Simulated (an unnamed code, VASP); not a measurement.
**Two plane-wave programs on Mo3As**

File INCAR:

```
  PREC = Accurate
  ENCUT = 520
  EDIFF = 1E-6
  ISMEAR = 0
  SIGMA = 0.1
  LREAL = False
  LASPH = True
  NELM = 100
  ALGO = Fast
  ISIF = 2
  LWAVE = False
  LCHARG = True
  GGA = PE
  LELF = True
  LVHAR = True
  NBANDS = 57
```

The input KPOINTS:

```
Automatic mesh
0
Gamma
  3 3 4
```

POSCAR

```
Mo3As
1.0
    6.0062945700      0.0000000000      0.0000000000
   -3.0031472900      5.2016036800      0.0000000000
    0.0000000000      0.0000000000      4.7749262300
Mo As
6 2
Direct
    0.8334449700      0.6668899400      0.2500000000
    0.1665550300      0.8334449700      0.7500000000
    0.6668899400      0.8334449700      0.7500000000
    0.3331100600      0.1665550300      0.2500000000
    0.8334449700      0.1665550300      0.2500000000
    0.1665550300      0.3331100600      0.7500000000
    0.3333333300      0.6666666700      0.2500000000
    0.6666666700      0.3333333300      0.7500000000
```

Input for the unnamed code:

```yaml
crystal:
  lattice:
    - [6.00629457, 0.0, 0.0]
    - [-3.00314729, 5.20160368, 0.0]
    - [0.0, 0.0, 4.77492623]
  atoms:
    - { symbol: Mo, position: [0.83344497, 0.66688994, 0.25] }
    - { symbol: Mo, position: [0.16655503, 0.83344497, 0.75] }
    - { symbol: Mo, position: [0.66688994, 0.83344497, 0.75] }
    - { symbol: Mo, position: [0.33311006, 0.16655503, 0.25] }
    - { symbol: Mo, position: [0.83344497, 0.16655503, 0.25] }
    - { symbol: Mo, position: [0.16655503, 0.33311006, 0.75] }
    - { symbol: As, position: [0.33333333, 0.66666667, 0.25] }
    - { symbol: As, position: [0.66666667, 0.33333333, 0.75] }
basis:
  ecutwfc: 420
kpoints:
  mp_grid: { grid: [3, 3, 4] }
hamiltonian:
  xc: pbe
scf:
  occupations: { method: gaussian, width: 0.1 }
  lower_state_search: "off"
output:
  forces: true
  stress: true
  eigenvalues: true
```

Change from the starting cell: species swapped into the MoRh3 type (P6_3/mmc, No. 194).

Alike in both runs: task single point; functional PBE; k mesh 3 × 3 × 4; occupations gaussian, width 0.1 eV; no spin polarisation.

|  | VASP | unnamed code |
| --- | --- | --- |
| version | VASP 6.6.1 | unnamed code |
| potentials or method | VASP PAW PBE potentials, release 64 (Mo_sv, As) | scalar-relativistic, plane waves, PAW |
| plane-wave cutoff (eV) | 520 | 420 |
| valence electrons in the cell | 94 | 114 |

```csv
,VASP,unnamed code,unnamed code less VASP
gap on the k mesh at the Fermi level (eV),none,none,-
pressure (GPa),-26.8,-27.0,-0.19
"traceless stress, the component that is largest in VASP (GPa)",3.35,3.34,-0.009
rms of the force components (eV/Å),0.328,0.327,-0.0008
```

Atom by atom the forces differ by 0.001 eV/Å (rms over components). A gap of «none» marks a metal or a gap that the smearing closes. VASP's potentials hold 94 valence electrons a cell and the unnamed code's 114, so a difference there can come from the potentials and not from the codes.

The k mesh is coarse, so the values compare programs but aren't converged.

Run times:

- unnamed code: 5.7 s of wall time on 1 thread of an Arm Neoverse V1, started by `dft run input.yaml --threads 1 --pin off --max-ram 2560MiB --backend cpu --events-out ev --progress --plain --runs-dir out`.

Each time is that of a single run on a shared host, so it is rough. A run may also have computed things that aren't shown. The unnamed code was a development build. These times show the scale of the cost.
